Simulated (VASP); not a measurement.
Mg2CdN2: single point with PBE

The system is Mg2CdN2.

```xyz
5
Lattice="3.5529 0.0000 0.0000 -1.7764 3.0769 0.0000 0.0000 0.0000 5.9838" Properties=species:S:1:pos:R:3 pbc="T T T"
Mg    1.7764    1.0256    0.9182
Mg    0.0000    2.0513    5.0657
Cd    0.0000    0.0000    2.9919
N     1.7764    1.0256    4.6209
N     0.0000    2.0513    1.3629
```

| Property | Result |
| --- | --- |
| Program | VASP 6.6.1 |
| Task | single point |
| Functional | PBE |
| Potentials or basis | VASP PAW PBE potentials, release 64 (Mg, Cd, N) |
| Cutoff | 600 eV |
| k mesh | 6 × 6 × 4 |
| Occupations | gaussian, width 0.1 eV |
| Spin | no spin polarisation |

```yaml
Pressure: -0.4 GPa
Largest_force: 0.027 eV/Å
Band_gap_on_the_k_mesh: 0.35 eV (least direct gap 0.68 eV)
```

Forces in eV/Å, atoms in the order of the input:
```
Mg   0.000  0.000  0.027
Mg   0.000  0.000 -0.027
Cd   0.000  0.000  0.000
N    0.000  0.000  0.008
N    0.000  0.000 -0.008
```

Levels at points of the mesh, in eV from the valence-band top:
```tsv
k point	band 10	band 11	band 12	band 13	band 14	band 15	band 16	band 17
(0.00, 0.00, 0.00)	-0.34	-0.34	-0.32	-0.32	0.35	4.24	6.93	9.06
(0.50, 0.00, 0.00)	-2.35	-1.44	-0.93	-0.17	3.55	4.04	5.04	7.16
(0.00, 0.00, 0.50)	-0.57	-0.57	-0.07	-0.07	2.99	3.00	7.69	8.96
(0.50, 0.00, 0.50)	-1.24	-0.94	-0.78	-0.55	2.90	3.09	6.64	7.61
```

It took 41 s on 1 thread of Intel Xeon 8481C, with other jobs on the host, peak memory 0.21 GiB.

Caveat: semilocal functionals underestimate gaps, and a narrow one can read as zero. A k mesh can miss the band edges.
